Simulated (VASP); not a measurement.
Here is a VASP 6.6.1 calculation.

The input POSCAR:

```
BN
1.0
    2.4490755753      0.0000000000      0.0000000000
   -1.2245377877      2.1209616640      0.0000000000
    0.0000000000      0.0000000000      6.7383601800
B N
2 2
Direct
    0.3333333333      0.6666666667      0.2500000000
    0.6666666667      0.3333333333      0.7500000000
    0.3333333333      0.6666666667      0.7500000000
    0.6666666667      0.3333333333      0.2500000000
```

The input INCAR.step1:

```
SYSTEM = BN
ALGO = Normal
EDIFF = 1E-5
ENCUT = 660
GGA = PE
GGA_COMPAT = .FALSE.
ISMEAR = -1
LASPH = .TRUE.
LCHARG = .FALSE.
LREAL = .FALSE.
LWAVE = .TRUE.
NBANDS = 16
NELM = 120
PREC = Accurate
SIGMA = 0.02
```

INCAR.step2

```
SYSTEM = BN
ALGO = Normal
EDIFF = 1E-6
ENCUT = 660
GGA_COMPAT = .FALSE.
ISIF = 2
ISMEAR = -1
ISTART = 1
LASPH = .TRUE.
LCHARG = .FALSE.
LMIXTAU = .TRUE.
LREAL = .FALSE.
LWAVE = .FALSE.
METAGGA = R2SCAN
NBANDS = 16
NELM = 120
PREC = Accurate
SIGMA = 0.02
```

File KPOINTS:

```
k-points
0
G
  12 12 4
  0 0 0
```

Potentials or basis: VASP PAW PBE potentials, release 64 (B, N).

Run with:

```bash
$ cat potpaw_PBE.64/B/POTCAR potpaw_PBE.64/N/POTCAR > POTCAR
$ cp INCAR.step1 INCAR
$ mpirun -np 1 vasp_std > vasp.out
$ cp INCAR.step2 INCAR
$ mpirun -np 1 vasp_std > vasp.out
```

(1) Predict the pressure.

(2) Estimate the band gap on the k mesh.

## Answers

(1) 17.4 GPa.

(2) 5.01 eV (least direct gap 5.54 eV).

Caveat: the stress differs along the axes, from 0 to 26 GPa; the PAW data sets were made with another functional, which shifts forces and pressure a little.

Run time: the r2SCAN single point behind this (4 atoms in its input) took 2.2 min (wall time) on one MPI rank of Intel Xeon 8259CL. The host was shared with other jobs.
